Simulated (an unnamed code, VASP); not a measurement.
**Two plane-wave programs on GaN**

The input POSCAR:

```
GaN
1.0
    3.1830984299      0.0000000000      0.0000000000
   -1.5915492150      2.7566441030      0.0000000000
    0.0000000000      0.0000000000      5.1835962425
Ga N
2 2
Direct
    0.3333333333      0.6666666667      0.9991101046
    0.6666666667      0.3333333333      0.4991101046
    0.3151953372      0.6303906745      0.3373066434
    0.6666666667      0.3333333333      0.8758898954
```

Contents of INCAR.step1:

```
SYSTEM = GaN
ALGO     = Normal         ! electronic algorithm
EDIFF    = 1E-4           ! SCF threshold, eV
ENCUT    = 520            ! plane-wave cutoff, eV
GGA      = PE             ! functional
ISMEAR   = 0              ! smearing method
LASPH    = .TRUE.         ! aspherical terms in the spheres
LCHARG   = .FALSE.        ! write CHGCAR
LREAL    = .FALSE.        ! projectors in reciprocal space
LWAVE    = .TRUE.         ! write WAVECAR
NBANDS   = 26             ! bands
NELM     = 80             ! most SCF steps
PREC     = Accurate       ! precision mode
SIGMA    = 0.05           ! smearing width, eV
```

The input INCAR.step2:

```
SYSTEM = GaN
ALGO     = Normal         ! electronic algorithm
EDIFF    = 1E-6           ! SCF threshold, eV
ENCUT    = 520            ! plane-wave cutoff, eV
ISIF     = 2              ! what is computed and relaxed
ISMEAR   = 0              ! smearing method
ISTART   = 1            
LASPH    = .TRUE.         ! aspherical terms in the spheres
LCHARG   = .FALSE.        ! write CHGCAR
LMIXTAU  = .TRUE.       
LREAL    = .FALSE.        ! projectors in reciprocal space
LWAVE    = .FALSE.        ! write WAVECAR
METAGGA  = R2SCAN         ! meta-GGA
NBANDS   = 26             ! bands
NELM     = 80             ! most SCF steps
PREC     = Accurate       ! precision mode
SIGMA    = 0.05           ! smearing width, eV
```

Contents of KPOINTS:

```
k-points
0
G
  12 12 6
  0 0 0
```

Input for the unnamed code:

```yaml
crystal:
  lattice:
    - [3.1830984299, 0.0, 0.0]
    - [-1.591549215, 2.756644103, 0.0]
    - [0.0, 0.0, 5.1835962425]
  atoms:
    - { symbol: Ga, position: [0.3333333333, 0.6666666667, 0.9991101046] }
    - { symbol: Ga, position: [0.6666666667, 0.3333333333, 0.4991101046] }
    - { symbol: "N", position: [0.3151953372, 0.6303906745, 0.3373066434] }
    - { symbol: "N", position: [0.6666666667, 0.3333333333, 0.8758898954] }
basis:
  ecutwfc: 500
kpoints:
  mp_grid: { grid: [12, 12, 6] }
hamiltonian:
  xc: r2scan
scf:
  occupations: { method: gaussian, width: 0.05 }
output:
  forces: true
  stress: true
  eigenvalues: true
```

Alike in both runs: task single point; functional r2SCAN; k mesh 12 × 12 × 6; occupations gaussian, width 0.05 eV; no spin polarisation.

```csv
,VASP,unnamed code
version,VASP 6.6.1,unnamed code
potentials or method,"VASP PAW PBE potentials, release 64 (Ga_d, N)","scalar-relativistic, plane waves, PAW"
plane-wave cutoff (eV),520,500
valence electrons in the cell,36,36
```

|  | VASP | unnamed code | unnamed code less VASP |
| --- | --- | --- | --- |
| gap on the k mesh at the Fermi level (eV) | 2.08 | 2.08 | +0.005 |
| least direct gap on the mesh (eV) | 2.08 | 2.08 | +0.005 |
| pressure (GPa) | 4.6 | 3.5 | -1.05 |
| traceless stress, the component that is largest in VASP (GPa) | 11.52 | 11.29 | -0.227 |
| rms of the force components (eV/Å) | 1.812 | 1.797 | -0.0146 |

VASP's potentials were made for PBE, not for r2SCAN. Atom by atom the forces differ by 0.018 eV/Å (rms over components).

Cost of the runs:

|  | unnamed code | VASP |
| --- | --- | --- |
| wall time | 20 s | not given |
| run on | 2 threads | 1 core |
| processor | virtual AMD Turin (Zen 5) | Intel Xeon 6975P-C (Granite Rapids) |
| launch command | `dft run input.yaml --threads 2 --pin off --max-ram 5120MiB --backend cpu --events-out ev --progress --plain --runs-dir out` | `mpirun -np 1 vasp_std > vasp.out` |

Each run was timed once on a host shared with other jobs, which can slow it. A run may also have computed things that aren't shown. The unnamed code was a development build. These times show the scale of the cost.
